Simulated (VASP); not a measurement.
Crystal: WCl2.

```
W Cl
1.0
     1.83319    3.17518    0.00000
    -1.83319    3.17518    0.00000
    -1.83319    1.05839    6.01064
W Cl
1 2
Direct
  0.00000 0.00000 0.00000
  0.25000 0.50000 0.75000
  0.75000 0.50000 0.25000
```

```yaml
Program: VASP 6.6.1
Task: relaxation of cell and atoms
Functional: LDA
Potentials_or_basis: VASP PAW LDA potentials, release 64 (W_sv, Cl)
Cutoff: 600 eV
k_mesh: 6 × 6 × 6
Occupations: fermi-dirac, width 0.1 eV
Spin: no spin polarisation
```

At the start: pressure -16.3 GPa; volume 23.32 Å³/atom.

Question: Where does the relaxation end?

Answer: Over 21 steps the energy falls by 555.6 meV/atom and the volume is 17.46 Å³/atom (-25.2 %); space group R-3m (No. 166, to 0.1 Å) before and after.

Step by step:
| step | energy change (eV) | largest force (eV/Å) | pressure (GPa) | volume (Å³) |
| --- | --- | --- | --- | --- |
| 1 | 0.0000 | 1.2883 | -16.29 | 69.97 |
| 2 | -0.1516 | 4.9290 | 33.54 | 48.51 |
| 3 | -0.9523 | 1.1681 | -0.05 | 57.10 |
| 4 | -0.9531 | 1.2418 | 0.52 | 56.86 |
| 5 | -1.3101 | 1.0882 | 1.01 | 54.65 |
| 6 | -1.0862 | 0.5780 | 15.27 | 47.03 |
| 7 | -1.5932 | 0.6721 | 1.43 | 52.45 |
| 8 | -1.6004 | 0.0118 | 5.94 | 49.70 |
| 9 | -1.6540 | 0.3464 | 3.12 | 51.08 |
| 10 | -1.6541 | 0.3081 | 3.37 | 50.92 |
| 11 | -1.6124 | 0.6621 | -6.23 | 54.11 |
| 12 | -1.6663 | 0.0324 | -0.02 | 51.92 |
| 13 | -1.6663 | 0.0259 | 0.01 | 51.90 |
| 14 | -1.6663 | 0.0196 | 0.08 | 51.88 |
| 15 | -1.6664 | 0.0193 | 0.10 | 51.91 |
| 16 | -1.6666 | 0.0191 | 0.12 | 52.00 |
| 17 | -1.6667 | 0.0209 | 0.13 | 52.19 |
| 18 | -1.6668 | 0.0200 | 0.08 | 52.24 |
| 19 | -1.6669 | 0.0178 | -0.09 | 52.40 |
| 20 | -1.6669 | 0.0036 | -0.02 | 52.38 |
| 21 | -1.6669 | 0.0046 | 0.04 | 52.37 |

Final structure:
```
CELL_PARAMETERS angstrom
1.52559 2.64240 0.00000
-1.52559 2.64240 0.00000
-1.52559 0.88080 6.49564
ATOMIC_POSITIONS crystal
W 0.00000 0.00000 0.00000
Cl 0.24524 0.50952 0.73572
Cl 0.75476 0.49048 0.26428
```

Caveat: the volume moved by over 15 % at a fixed basis, so the end points are rough.

Cost: the LDA cell relaxation behind this (3 atoms in its input) took 8.5 min of wall time on one MPI rank of Intel Xeon 8481C. Launch command: `mpirun -np 1 vasp_std > vasp.out`. The host was shared with other jobs, which can slow a run.
